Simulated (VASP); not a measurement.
Mg3SiO, 5 atoms in the cell. The structure is cubic, space group Pm-3m (No. 221). The conventional cell has a = 4.240 Å, b = 4.240 Å, c = 4.240 Å, α = 90.00°, β = 90.00°, γ = 90.00°. Within 3.9 Å of Si (site symmetry m-3m) lie 12 Mg at 3.00 Å and 8 O at 3.67 Å. O (site symmetry m-3m) has 6 Mg at 2.12 Å within 2.8 Å. Mg (site symmetry 4/mmm) has 2 O at 2.12 Å within 2.8 Å. 

| Property | Result |
| --- | --- |
| Program | VASP 6.6.1 |
| Task | single point |
| Functional | PBEsol |
| Potentials or basis | VASP PAW PBE potentials, release 64 (Si, O, Mg) |
| Cutoff | 600 eV |
| k mesh | 4 × 4 × 4 |
| Occupations | gaussian, width 0.05 eV |
| Spin | no spin polarisation |
| Dipole correction | no |
| Further INCAR settings | ALGO = Normal; EDIFF = 1e-06; NBANDS = 16 |

Potentials or basis: VASP PAW PBE potentials, release 64 (Si, O, Mg).

Command:

```console
$ cat potpaw_PBE.64/Si/POTCAR potpaw_PBE.64/O/POTCAR potpaw_PBE.64/Mg/POTCAR > POTCAR
$ mpirun -np 1 vasp_std > vasp.out
```

Hardware: 1 thread of Intel(R) Xeon(R) Processor (Emerald Rapids) (shared host).

Estimate the wall time of this run.

It took 21 s on 1 thread of Intel(R) Xeon(R) Processor (Emerald Rapids) (shared host), peak memory 0.21 GiB. Counts: scf iterations 14, k points 10.
